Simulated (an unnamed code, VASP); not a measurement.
**La3ScAs4: VASP beside the unnamed code**

```
Sc As La
1.0
     6.05938    0.00000    0.00000
     0.00000    6.05938    0.00000
     0.00000    0.00000    6.05938
Sc As La
1 4 3
Direct
  0.00000 0.00000 0.00000
  0.50000 0.50000 0.50000
  0.00000 0.00000 0.50000
  0.00000 0.50000 0.00000
  0.50000 0.00000 0.00000
  0.50000 0.50000 0.00000
  0.50000 0.00000 0.50000
  0.00000 0.50000 0.50000
```

Alike in both runs: task single point; functional PBE; k mesh 4 × 4 × 4; occupations fermi-dirac, width 0.02 eV; no spin polarisation.

|  | VASP | unnamed code |
| --- | --- | --- |
| version | VASP 6.6.1 | unnamed code |
| potentials or method | VASP PAW PBE potentials, release 64 (Sc_sv, As, La) | plane waves, PAW |
| plane-wave cutoff (eV) | 520 | 420 |
| valence electrons in the cell | 64 | 104 |

|  | VASP | unnamed code | unnamed code less VASP |
| --- | --- | --- | --- |
| pressure (GPa) | 0.0 | 0.0 | +0.01 |

VASP's potentials hold 64 valence electrons a cell and the unnamed code's 104, so a difference there can come from the potentials and not from the codes.

Neither program's run includes spin-orbit coupling.

Run times:

- unnamed code: 5.6 s of wall time on 2 threads of an Arm Neoverse V1, started by `dft run input.yaml --threads 2 --pin off --max-ram 3686MiB --backend cpu --events-out ev --progress --plain --runs-dir out`.

Each run was timed once on a host shared with other jobs, which can slow it. A time includes anything else that the run computed. The unnamed code was a development build.
